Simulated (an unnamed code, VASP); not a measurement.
# Two plane-wave programs on SnO2

```
Sn O
1.0
     4.31918    0.00000    0.00000
     0.00000    5.66638    0.00000
     0.00000    0.00000    4.77860
Sn O
4 8
Cartesian
  2.1596 3.7814 3.5840
  0.0000 4.7182 1.1947
  2.1596 1.8850 1.1947
  0.0000 0.9482 3.5840
  3.1570 3.4283 0.3713
  0.9974 5.0713 4.4073
  3.3218 5.0713 2.7606
  1.1622 3.4283 2.0180
  3.1570 2.2381 2.7606
  0.9974 0.5951 2.0180
  3.3218 0.5951 0.3713
  1.1622 2.2381 4.4073
```

Change from the starting cell: volume 9.746 Å^3 an atom, stretch along b over the lengths across it, relative to the relaxed cell 1.0835.

Alike in both runs: task single point; functional LDA; k mesh 6 × 6 × 6; occupations gaussian, width 0.05 eV; no spin polarisation.

|  | VASP | unnamed code |
| --- | --- | --- |
| version | VASP 6.6.1 | unnamed code |
| potentials or method | VASP PAW LDA potentials, release 64 (Sn_d, O) | scalar-relativistic, plane waves, PAW |
| plane-wave cutoff (eV) | 520 | 520 |
| valence electrons in the cell | 104 | 104 |

VASP gave:

```
gap on the k mesh at the Fermi level (eV) : 3.70
least direct gap on the mesh (eV)         : 3.75
rms of the force components (eV/Å)        : 0.806
```

Q: What did the unnamed code give for the same quantities?

A: gap on the k mesh at the Fermi level (eV): 3.66; least direct gap on the mesh (eV): 3.70; rms of the force components (eV/Å): 0.772.

The unnamed code warns that its potentials were made for another functional, while VASP's fit it. LDA's correlation is that of Perdew and Zunger in VASP and of Perdew and Wang (1992) in the unnamed code. Atom by atom the forces differ by 0.035 eV/Å (rms over components).

How long it took:

|  | VASP | unnamed code |
| --- | --- | --- |
| wall time | not given | 21 s |
| run on | 1 core | 4 threads |
| processor | Intel Xeon 8259CL | Arm Neoverse N1 |
| launch command | `mpirun -np 1 vasp_std > vasp.out` | `dft run input.yaml --threads 4 --pin off --max-ram 8192MiB --backend cpu --events-out ev --progress --plain --runs-dir out` |

Each run was timed once on a host shared with other jobs, which can slow it. A run may also have computed things that aren't shown. The unnamed code was a development build.
